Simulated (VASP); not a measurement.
# Li2Pt (P6/mmm) in VASP: further runs

The runs below take Li2Pt through single point, with LDA.

Everything below comes from runs of VASP 6.6.1. Logs are shortened: lines on timing, memory, paths and dates and some standing lists are left out, and cuts for length are marked.

## Step 1: The cell of the first run

Symmetry: P6/mmm, No. 191, hexagonal system. Conventional cell: a = 3.732 Å, b = 3.732 Å, c = 2.593 Å, α = 90.00°, β = 90.00°, γ = 120.00°. Within 2.9 Å of Li (site symmetry -6m2) lie 5 Li at 2.15 to 2.59 Å and 6 Pt at 2.51 Å. Within 3.3 Å of Pt (site symmetry 6/mmm) lie 12 Li at 2.51 Å and 2 Pt at 2.59 Å.

## Step 2: Single point, LDA

Contents of INCAR:

```
PREC = Accurate
ENCUT = 520
EDIFF = 1E-7
ISMEAR = 0
SIGMA = 0.15
LREAL = F
LASPH = T
NELM = 60
ALGO = Normal
ISIF = 2
LWAVE = F
LCHARG = T
LELF = T
LVHAR = T
NBANDS = 15
```

Contents of KPOINTS:

```
Automatic mesh
0
Gamma
  9 9 12
```

Contents of POSCAR:

```
Li2Pt
1.0
    3.7323188642      0.0000000000      0.0000000000
   -1.8661594321      3.2322829514      0.0000000000
    0.0000000000      0.0000000000      2.5928478174
Li Pt
2 1
Direct
    0.3333333333      0.6666666667      0.5000000000
    0.6666666667      0.3333333333      0.5000000000
    0.0000000000      0.0000000000      0.0000000000
```

Potentials or basis: VASP PAW LDA potentials, release 64 (Li_sv, Pt).

The run is started by

```
$ cat potpaw_LDA.64/Li_sv/POTCAR potpaw_LDA.64/Pt/POTCAR > POTCAR
$ mpirun -np 1 vasp_std > vasp.out
```

OUTCAR:

```text
PREC = Accurate
   ENCUT = 520
   EDIFF = 1E-7
   ISMEAR = 0
   LREAL = F
   LASPH = T
   NELM = 60
   ISIF = 2

 ion  position               nearest neighbor table
   1  0.333  0.667  0.500-   2 2.15   2 2.15   2 2.15   3 2.51   3 2.51   3 2.51   3 2.51   3 2.51
                             3 2.51
   2  0.667  0.333  0.500-   1 2.15   1 2.15   1 2.15   3 2.51   3 2.51   3 2.51   3 2.51   3 2.51
                             3 2.51
   3  0.000  0.000  0.000-   1 2.51   2 2.51   1 2.51   2 2.51   1 2.51   1 2.51   2 2.51   2 2.51
                             2 2.51   2 2.51   1 2.51   1 2.51

  LATTYP: Found a hexagonal cell.
 ALAT       =     3.7323188642
 C/A-ratio  =     0.6947015814

  Lattice vectors:

 A1 = (   3.7323188642,   0.0000000000,   0.0000000000)
 A2 = (  -1.8661594321,   3.2322829514,   0.0000000000)
 A3 = (   0.0000000000,   0.0000000000,   2.5928478174)

Analysis of symmetry for initial positions (statically):
=====================================================================
 Subroutine PRICEL returns:
 Original cell was already a primitive cell.

 Routine SETGRP: Setting up the symmetry group for a
 hexagonal supercell.

 Subroutine GETGRP returns: Found 24 space group operations
 (whereof 24 operations were pure point group operations)
 out of a pool of 24 trial point group operations.

The static configuration has the point symmetry D_6h.

Analysis of symmetry for dynamics (positions and initial velocities):
=====================================================================
 Subroutine PRICEL returns:
 Original cell was already a primitive cell.

 Routine SETGRP: Setting up the symmetry group for a
 hexagonal supercell.

 Subroutine GETGRP returns: Found 24 space group operations
 (whereof 24 operations were pure point group operations)
 out of a pool of 24 trial point group operations.

The dynamic configuration has the point symmetry D_6h.

 Subroutine INISYM returns: Found 24 space group operations
 (whereof 24 operations are pure point group operations),
 and found     1 'primitive' translations

----------------------------------------------------------------------------------------

                                     Primitive cell

  volume of cell :      31.2799

  direct lattice vectors                    reciprocal lattice vectors
     3.732318864  0.000000000  0.000000000     0.267929948  0.154689428  0.000000000
    -1.866159432  3.232282951  0.000000000     0.000000000  0.309378855  0.000000000
     0.000000000  0.000000000  2.592847817     0.000000000  0.000000000  0.385676318

  length of vectors
     3.732318864  3.732318864  2.592847817     0.309378855  0.309378855  0.385676318

  position of ions in fractional coordinates (direct lattice)
     0.333333333  0.666666667  0.500000000
     0.666666667  0.333333333  0.500000000
     0.000000000  0.000000000  0.000000000

  ion indices of the primitive-cell ions
   primitive index   ion index
                 1           1
                 2           2
                 3           3

----------------------------------------------------------------------------------------

 KPOINTS: Automatic mesh

Automatic generation of k-mesh.
 Grid dimensions read from file:
 generate k-points for:    9    9   12

 Generating k-lattice:

  Cartesian coordinates                     Fractional coordinates (reciprocal lattice)
     0.029769994  0.017187714  0.000000000     0.111111111  0.000000000  0.000000000
     0.000000000  0.034375428  0.000000000     0.000000000  0.111111111  0.000000000
     0.000000000  0.000000000  0.032139693     0.000000000  0.000000000  0.083333333

  Length of vectors
     0.034375428  0.034375428  0.032139693

  Shift w.r.t. Gamma in fractional coordinates (k-lattice)
     0.000000000  0.000000000  0.000000000

 Subroutine IBZKPT returns following result:
 ===========================================

 Found     84 irreducible k-points:

 Following reciprocal coordinates:
            Coordinates               Weight
  0.000000  0.000000  0.000000      1.000000
  0.111111  0.000000  0.000000      6.000000
  0.222222 -0.000000  0.000000      6.000000
  0.333333  0.000000  0.000000      6.000000
  0.444444 -0.000000  0.000000      6.000000
  0.111111  0.111111  0.000000      6.000000
[... 16 lines left out ...]
  0.333333  0.222222  0.083333     24.000000
  0.333333  0.333333  0.083333      4.000000
 [... further k-points ...]
   k-points           NKPTS =     84   k-points in BZ     NKDIM =     84   number of bands    NBANDS=     15
   number of dos      NEDOS =    301   number of ions     NIONS =      3
   total plane-waves  NPLWV =  15680
   dimension x,y,z NGX =    28 NGY =   28 NGZ =   20
   dimension x,y,z NGXF=    56 NGYF=   56 NGZF=   40
   ions per type =               2   1
   NGX,Y,Z   is equivalent  to a cutoff of  12.47, 12.47, 12.82 a.u.
   NGXF,Y,Z  is equivalent  to a cutoff of  24.94, 24.94, 25.65 a.u.
 SYSTEM =  unknown system
   PREC   = accura    normal or accurate (medium, high low for compatibility)
   ISTART =      0    job   : 0-new  1-cont  2-samecut
   ICHARG =      2    charge: 1-file 2-atom 10-const
   ISPIN  =      1    spin polarized calculation?
   LNONCOLLINEAR =      F non collinear calculations
   LSORBIT =      F    spin-orbit coupling
   LASPH  =      T    aspherical Exc in radial PAW
   ENCUT  =  520.0 eV  38.22 Ry    6.18 a.u.   6.94  6.94  4.82*2*pi/ulx,y,z
   NELM   =     60;   NELMIN=  2; NELMDL= -5     # of ELM steps
   EDIFF  = 0.1E-06   stopping-criterion for ELM
   LREAL  =      F    real-space projection
   EDIFFG = 0.1E-05   stopping-criterion for IOM
   NSW    =      0    number of steps for IOM
   IBRION =     -1    ionic relax: 0-MD 1-quasi-New 2-CG
   NFREE  =      0    steps in history (QN), initial steepest desc. (CG)
   ISIF   =      2    stress and relaxation
   ISYM   =      2    0-nonsym 1-usesym 2-fastsym
   POTIM  = 0.5000    time-step for ionic-motion
   TEBEG  =    0.0;   TEEND  =   0.0 temperature during run
   PSTRESS=    0.0 pullay stress
   NELECT =      16.0000    total number of electrons
   NUPDOWN=      -1.0000    fix difference up-down
   EMIN   =  10.00;   EMAX   =-10.00  energy-range for DOS
   EFERMI =   0.00;   METHOD = LEGACY
   ISMEAR =     0;   SIGMA  =   0.15  broadening in eV -4-tet -1-fermi 0-gaus
   EFERMI_NEDOS =   21; number of points for ismear=-14 and -15
   IALGO  =     38    algorithm
   IMIX   =      4    mixing-type and parameters
     AMIX     =   0.40;   BMIX     =  1.00
     AMIX_MAG =   1.60;   BMIX_MAG =  1.00
  volume/ion in A,a.u.               =      10.43        70.36
  Fermi-wavevector in a.u.,A,eV,Ry     =   1.309262  2.474146 23.322645  1.714166
  Thomas-Fermi vector in A             =   2.439872
   LORBIT       =      0    0 simple, 1 ext, 2 COOP (PROOUT), +10 PAW based schemes
   GGA     = CA    functional components
   LHFCALC =     F    Hartree Fock is set to
   AEXX    =    0.0000 exact exchange contribution
   IVDW    =     0    specifies the selected vdW correction
   LEPSILON=     F    determine dielectric tensor
   LRPA    =     F    only Hartree local field effects (RPA)
 non-spin polarized calculation
 Gauss-broadening in eV      SIGMA  =   0.15
  energy-cutoff  :      520.00
  volume of cell :       31.28
 maximum number of plane-waves:       864
 NGX is ok and might be reduce to    28

 number of electron      15.9999985 magnetization

 Free energy of the ion-electron system (eV)
  ---------------------------------------------------
  ext. energy  EPLUGINS =         0.00000000
  ---------------------------------------------------
  free energy    TOTEN  =       -12.81513197 eV

  energy without entropy =      -12.80152086  energy(sigma->0) =      -12.80832642

 E-fermi :   7.3588     XC(G=0): -11.6820

 val. band max:        7.3345938757   @ k =   0.4444   0.1111   0.4167
 cond. band min:       7.3657660777   @ k =   0.4444  -0.0000   0.1667
 fundamental gap:      0.0311722020
 Fermi energy:         7.3587818781

 k-point     1 :       0.0000    0.0000    0.0000
  band No.  band energies     occupation
      1     -37.0429      2.00000
      2     -36.7139      2.00000
      3       0.1093      2.00000
      4       2.3278      2.00000
      5       3.3923      2.00000
      6       3.3923      2.00000
      7       6.6350      2.00000
      8       6.6350      2.00000
      9      12.7462      0.00000
     10      12.7462      0.00000
     11      15.8011      0.00000
     12      15.8011      0.00000
     13      18.4389      0.00000
     14      18.6408      0.00000
     15      22.0728      0.00000

 k-point     2 :       0.1111    0.0000    0.0000
  band No.  band energies     occupation
      1     -37.0336      2.00000
      2     -36.7227      2.00000
      3       0.1866      2.00000
      4       2.4012      2.00000
      5       3.3995      2.00000
      6       3.5220      2.00000
      7       6.5905      2.00000
      8       6.6270      2.00000
      9      11.6504      0.00000
     10      11.9404      0.00000
     11      16.6609      0.00000
     12      16.7387      0.00000
     13      18.7276      0.00000
     14      18.9128      0.00000
     15      22.2805      0.00000

 k-point     3 :       0.2222   -0.0000    0.0000
  band No.  band energies     occupation
      1     -37.0074      2.00000
      2     -36.7476      2.00000
      3       0.3676      2.00000
      4       2.6153      2.00000
      5       3.4828      2.00000
      6       3.8928      2.00000
      7       6.4820      2.00000
      8       6.6070      2.00000
      9       9.7845      0.00000
     10      10.5648      0.00000
     11      17.6583      0.00000
     12      18.5151      0.00000
     13      19.5474      0.00000
     14      19.7037      0.00000
     15      22.9432      0.00000

 k-point     4 :       0.3333    0.0000    0.0000
  band No.  band energies     occupation
      1     -36.9702      2.00000
      2     -36.7834      2.00000
      3       0.5398      2.00000
      4       2.8333      2.00000
      5       3.8953      2.00000
      6       4.4315      2.00000
      7       6.3647      2.00000
      8       6.5843      2.00000
      9       7.9254      0.00000
     10       9.2799      0.00000
     11      18.1508      0.00000
     12      20.4793      0.00000
     13      20.6260      0.00000
     14      20.7645      0.00000
     15      23.6735      0.00000
[... 307 lines left out ...]
 k-point    22 :       0.2222    0.2222    0.0833
  band No.  band energies     occupation
      1     -36.9459      2.00000
      2     -36.8012      2.00000
      3       0.9424      2.00000
      4       3.3088      2.00000
      5       3.5920      2.00000
      6       4.9552      2.00000
      7       5.7785      2.00000
      8       6.0250      2.00000
      9       7.6750      0.00287
     10       9.4383      0.00000
     11      18.0574      0.00000
     12      19.7334      0.00000
     13      20.1206      0.00000
     14      22.4720      0.00000
     15      23.7925      0.00000

 k-point    23 :       0.3333    0.2222    0.0833
  band No.  band energies     occupation
      1     -36.9095      2.00000
      2     -36.8369      2.00000
      3       1.0369      2.00000
      4       3.4710      2.00000
      5       4.0879      2.00000
      6       5.0418      2.00000
      7       5.6027      2.00000
      8       5.9178      2.00000
      9       7.2335      1.76249
     10       8.6413      0.00000
     11      18.2019      0.00000
     12      20.2493      0.00000
     13      20.5145      0.00000
     14      23.1868      0.00000
     15      23.9234      0.00000

 k-point    24 :       0.3333    0.3333    0.0833
  band No.  band energies     occupation
      1     -36.8731      2.00000
      2     -36.8731      2.00000
      3       1.0813      2.00000
      4       4.0045      2.00000
      5       4.0045      2.00000
      6       4.4673      2.00000
      7       5.7916      2.00000
      8       5.7916      2.00000
      9       7.8612      0.00000
     10       7.8612      0.00000
     11      18.2271      0.00000
     12      20.3957      0.00000
     13      20.3957      0.00000
     14      23.8143      0.00000
     15      23.8143      0.00000

 [... further k-points ...]

------------------------ aborting loop because EDIFF is reached ----------------------------------------

  FORCE on cell =-STRESS in cart. coord.  units (eV):
  Direction    XX          YY          ZZ          XY          YZ          ZX
  --------------------------------------------------------------------------------------
  -------------------------------------------------------------------------------------
  Total        3.9548986      3.9548986      4.0095509      0.0000000     -0.0000000      0.0000000
  in kB      202.5726422    202.5726422    205.3719734      0.0000000     -0.0000000      0.0000000
  external PRESSURE =     203.5057526 kB  Pullay stress =       0.0000000 kB

 VOLUME and BASIS-vectors are now :
 -----------------------------------------------------------------------------
  energy-cutoff  :      520.00
  volume of cell :       31.28
      direct lattice vectors                 reciprocal lattice vectors
     3.732318864  0.000000000  0.000000000     0.267929948  0.154689428  0.000000000
    -1.866159432  3.232282951  0.000000000     0.000000000  0.309378855  0.000000000
     0.000000000  0.000000000  2.592847817     0.000000000  0.000000000  0.385676318

 POSITION                                       TOTAL-FORCE (eV/Angst)
 -----------------------------------------------------------------------------------
     -0.00000      2.15486      1.29642        -0.000000     -0.000000      0.000000
      1.86616      1.07743      1.29642         0.000000      0.000000      0.000000
      0.00000      0.00000      0.00000        -0.000000      0.000000      0.000000
 -----------------------------------------------------------------------------------
    total drift:                               -0.000000      0.000000     -0.000000

  FREE ENERGIE OF THE ION-ELECTRON SYSTEM (eV)
  ---------------------------------------------------
  free  energy   TOTEN  =       -12.8151319720 eV

  energy  without entropy=      -12.8015208643  energy(sigma->0) =      -12.80832642
```

It took 13 s on 1 thread of Intel Xeon 6975P-C (Granite Rapids), shared host; peak memory 0.15 GiB.

Results:

| Quantity | Value |
| --- | --- |
| Free energy | -12.8151 eV |
| Band gap on the k mesh | zero (bands 8 and 9 overlap by 1.76 eV) |

Levels at points of the mesh, in eV from the Fermi level:
| k point | band 6 | band 7 | band 8 | band 9 | band 10 | band 11 |
| --- | --- | --- | --- | --- | --- | --- |
| (0.00, 0.00, 0.00) | -3.97 | -0.72 | -0.72 | 5.39 | 5.39 | 8.44 |
| (0.00, 0.00, 0.50) | -2.60 | -2.60 | 0.73 | 3.40 | 6.93 | 6.93 |

Caveat: the cutoff is under 1.25 times the usual one of these potentials, so pressure, stress and relaxed cells hold a basis-set (Pulay) error; spin-orbit coupling is left out, which moves the levels of the heavy elements.

(Continued in part 2 of 2.)

The gap in the log of VASP goes by the Fermi energy; the results here count the filled bands.